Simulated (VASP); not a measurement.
Ga2TeS5:

```
Ga Te S
1.0
     2.34000   -6.15000    0.00000
     2.34000    6.15000    0.00000
     0.00000    0.00000   12.57000
Ga Te S
4 2 10
Direct
  0.86500 0.13500 0.06000
  0.86500 0.13500 0.44000
  0.13500 0.86500 0.56000
  0.13500 0.86500 0.94000
  0.19000 0.81000 0.25000
  0.81000 0.19000 0.75000
  0.05000 0.95000 0.11500
  0.05000 0.95000 0.38500
  0.95000 0.05000 0.61500
  0.95000 0.05000 0.88500
  0.69000 0.31000 0.93000
  0.69000 0.31000 0.57000
  0.31000 0.69000 0.07000
  0.31000 0.69000 0.43000
  0.76000 0.24000 0.25000
  0.24000 0.76000 0.75000
```

| Quantity | Value |
| --- | --- |
| Program | VASP 6.6.1 |
| Task | relaxation of cell and atoms |
| Functional | PBE |
| Potentials or basis | VASP PAW PBE potentials, release 64 (Ga_d, Te, S) |
| Cutoff | 500 eV |
| k mesh | 3 × 3 × 1 |
| Occupations | gaussian, width 0.15 eV |
| Spin | no spin polarisation |

At the start: pressure 4.8 GPa; volume 22.61 Å³/atom.

Task: How do energy, volume and symmetry change on relaxing?

Result: Over 16 steps the energy falls by 87.3 meV/atom and the volume is 23.77 Å³/atom (+5.1 %); space group Cmcm (No. 63, to 0.1 Å) before and after.

Step by step:
```tsv
step	energy change (eV)	largest force (eV/Å)	pressure (GPa)	volume (Å³)
1	0.0000	1.3694	4.80	361.79
2	-0.6334	0.4034	-2.15	398.35
3	-0.6669	0.4565	-0.93	391.02
4	-0.8242	0.4398	-0.39	387.03
5	-0.8600	0.5721	0.19	384.34
6	-0.9887	0.4694	0.11	383.60
7	-1.1993	0.4825	0.30	381.28
8	-1.2973	0.2673	-0.55	385.05
9	-1.2980	0.2596	-0.61	385.41
10	-1.3446	0.3556	0.48	378.27
11	-1.3446	0.3526	0.47	378.32
12	-1.3687	0.1597	-0.15	379.23
13	-1.3713	0.1181	-0.01	379.02
14	-1.3825	0.0928	0.01	379.12
15	-1.3904	0.1306	0.06	379.28
16	-1.3974	0.0541	-0.18	380.36
```

Final structure:
```xyz
16
Lattice="2.5643 -6.1272 0.0000 2.5643 6.1272 0.0000 0.0000 0.0000 12.1041" Properties=species:S:1:pos:R:3 pbc="T T T"
Ga    2.5643   -4.2257    0.5789
Ga    2.5643   -4.2257    5.4731
Ga    2.5643    4.2257    6.6309
Ga    2.5643    4.2257   11.5252
Te    2.5643    3.7081    3.0260
Te    2.5643   -3.7081    9.0780
S     2.5643    5.5610    1.3752
S     2.5643    5.5610    4.6768
S     2.5643   -5.5610    7.4272
S     2.5643   -5.5610   10.7289
S     2.5643   -2.1878   11.4861
S     2.5643   -2.1878    6.6700
S     2.5643    2.1878    0.6179
S     2.5643    2.1878    5.4341
S     2.5643   -3.3210    3.0260
S     2.5643    3.3210    9.0780
```

Caveat: the k points lie up to 0.52 Å⁻¹ apart in the final cell; the relaxation stopped at a loose force limit of 0.08 eV/Å, so its end isn't a converged minimum.

Timing: the PBE cell relaxation behind this (16 atoms in its input) took 28 min of wall time on one MPI rank of virtual AMD Turin. Launch command: `mpirun -np 1 vasp_std > vasp.out`. The host was shared, so the time is rough.
